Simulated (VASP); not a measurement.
## Cu: single point with PBE

The system is Cu.

```
Cu
1.0
     0.00000    0.00000   -2.75911
    -2.95106    0.00000    0.00000
     0.00000   11.80424    0.00000
Cu
8
Cartesian
  -1.4755 1.4755 -1.3796
  0.0000 0.0000 0.0000
  -1.4755 4.4266 -1.3796
  0.0000 2.9511 0.0000
  -1.4755 7.3777 -1.3796
  0.0000 5.9021 0.0000
  -1.4755 10.3287 -1.3796
  0.0000 8.8532 0.0000
```

```
Program                : VASP 6.6.1
Task                   : single point
Functional             : PBE
Potentials or basis    : VASP PAW PBE potentials, release 64 (Cu)
Cutoff                 : 520 eV
k mesh                 : 21 × 20 × 5
Occupations            : gaussian, width 0.15 eV
Spin                   : no spin polarisation
Dipole correction      : no
Further INCAR settings : ALGO = Fast; EDIFF = 1e-06; NBANDS = 54
```

The pressure is 0.6 GPa. The band gap on the k mesh is zero (bands 44 and 45 overlap by 3.62 eV).

Levels at points of the mesh, in eV from the Fermi level:
```
           k point  band 40  band 41  band 42  band 43  band 44  band 45  band 46  band 47  band 48  band 49
(0.00, 0.00, 0.00)    -1.74    -1.54    -1.54    -1.47    -1.45    -1.45     2.34     2.34     7.32     7.32
(0.00, 0.50, 0.00)    -1.45    -1.38    -1.38    -1.20    -1.20    -1.20    -1.20    -0.86    -0.86     3.80
```

It took 15 min on 4 MPI ranks on Oxide Virtual Turin-like Processor, with other jobs on the host, peak memory 1.1 GiB a rank.
